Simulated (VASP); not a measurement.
Wanted: the native input for a VASP 6.6.1 run.

```yaml
Task: single point
Functional: r2SCAN0
Potentials_or_basis: VASP PAW PBE potentials, release 64 (Mn_pv, S)
Cutoff: 520 eV
k_mesh: 5 × 5 × 3
Occupations: fermi-dirac, width 0.05 eV
Spin: collinear spin, ferromagnetic start
Starting_moments: "[4.0, 4.0, 0.0, 0.0] μB"
Dipole_correction: no
Grid_for_exact_exchange_PRECFOCK: Normal
Further_INCAR_settings: ALGO = Normal; EDIFF = 1e-06; NBANDS = 31
Share_of_exact_exchange: 0.25
```

The system is MnS.

```xyz
4
Lattice="3.9536 0.0000 0.0000 -1.9768 3.4239 0.0000 0.0000 0.0000 6.3425" Properties=species:S:1:pos:R:3 pbc="T T T"
Mn    1.9768    1.1413    3.1639
Mn    0.0000    2.2826    6.3352
S     0.0000    2.2826    3.9714
S     1.9768    1.1413    0.8001
```

The input as run:

POSCAR

```
MnS
1.0
    3.9535769233      0.0000000000      0.0000000000
   -1.9767884617      3.4238980514      0.0000000000
    0.0000000000      0.0000000000      6.3425288600
Mn S
2 2
Direct
    0.6666666667      0.3333333333      0.4988446700
    0.3333333333      0.6666666667      0.9988446700
    0.3333333333      0.6666666667      0.6261543000
    0.6666666667      0.3333333333      0.1261543000
```

INCAR.step1

```
PREC = Accurate
ENCUT = 520
EDIFF = 1E-5
ISMEAR = -1
SIGMA = 0.05
LREAL = F
LASPH = T
NELM = 150
ALGO = Normal
ISIF = 2
LWAVE = T
LCHARG = F
ISPIN = 2
MAGMOM = 4 4 0 0
LORBIT = 11
LMAXMIX = 4
NBANDS = 31
GGA = PE
KPAR = 4
```

INCAR.step2

```
PREC = Accurate
ENCUT = 520
EDIFF = 1E-6
ISMEAR = -1
SIGMA = 0.05
LREAL = F
LASPH = T
NELM = 150
ALGO = Normal
ISIF = 2
LWAVE = F
LCHARG = F
ISPIN = 2
MAGMOM = 4 4 0 0
LORBIT = 11
LMAXMIX = 4
METAGGA = R2SCAN
LHFCALC = T
AEXX = 0.25
LMIXTAU = T
PRECFOCK = Normal
NBANDS = 31
ISTART = 1
KPAR = 4
```

KPOINTS

```
Automatic mesh
0
Gamma
  5 5 3
```

Potentials or basis: VASP PAW PBE potentials, release 64 (Mn_pv, S).

The run is started by

```bash
$ cat potpaw_PBE.64/Mn_pv/POTCAR potpaw_PBE.64/S/POTCAR > POTCAR
$ cp INCAR.step1 INCAR
$ mpirun -np 4 vasp_std > vasp.out
$ cp INCAR.step2 INCAR
$ mpirun -np 4 vasp_std > vasp.out
```

It gave:

```
Pressure                                              : 4.9 GPa
Largest force                                         : 0.350 eV/Å
Band gap on the k mesh                                : 3.25 eV (least direct gap 3.29 eV)
Net moment                                            : 10.00 μB per cell
Site moments                                          : Mn +4.56; S +0.05 μB
Valence electrons inside the program's atomic spheres : Mn 11.37; S 3.84
```

Caveat: the cell stands under pressure; the PAW data sets were made with another functional, which shifts forces and pressure a little; the run started ferromagnetic, and an antiferromagnetic order may lie lower in energy.

It took 61 min on 4 MPI ranks on AMD EPYC 7R13 Processor (Zen 3) (shared host), peak memory 0.29 GiB a rank.
